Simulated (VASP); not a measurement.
**Ag2O: single point with PBE**

Ag2O:

```
Ag O
1.0
     4.78009    0.00000    0.00000
     0.00000    4.78009    0.00000
     0.00000    0.00000    4.78009
Ag O
4 2
Direct
  0.75000 0.25000 0.75000
  0.75000 0.75000 0.25000
  0.25000 0.75000 0.75000
  0.25000 0.25000 0.25000
  0.50000 0.50000 0.50000
  0.00000 0.00000 0.00000
```

| Item | Value |
| --- | --- |
| Program | VASP 6.6.1 |
| Task | single point |
| Functional | PBE |
| Potentials or basis | VASP PAW PBE potentials, release 64 (Ag, O) |
| Cutoff | 600 eV |
| k mesh | 6 × 6 × 6 |
| Occupations | fermi-dirac, width 0.05 eV |
| Spin | no spin polarisation |
| Dipole correction | no |
| Further INCAR settings | ALGO = Normal; EDIFF = 1e-06; NBANDS = 37 |

The pressure is 1.3 GPa and the band gap on the k mesh is zero (filled and empty bands touch).

Levels at points of the mesh, in eV from the Fermi level:
| k point | band 25 | band 26 | band 27 | band 28 | band 29 | band 30 | band 31 | band 32 |
| --- | --- | --- | --- | --- | --- | --- | --- | --- |
| (0.00, 0.00, 0.00) | -2.64 | -0.11 | -0.09 | -0.09 | -0.09 | 2.08 | 2.08 | 7.03 |
| (0.50, 0.00, 0.00) | -1.62 | -1.62 | -0.53 | -0.53 | 1.96 | 1.96 | 4.69 | 4.69 |
| (0.50, 0.50, 0.00) | -1.63 | -1.63 | -0.87 | -0.87 | 2.03 | 2.03 | 3.63 | 3.63 |
| (0.50, 0.50, 0.50) | -1.82 | -0.75 | -0.75 | -0.75 | 2.59 | 2.59 | 2.59 | 4.69 |

Wall time 2.4 min on 1 thread of Intel Xeon 8259CL, with other jobs on the host, peak memory 0.28 GiB.
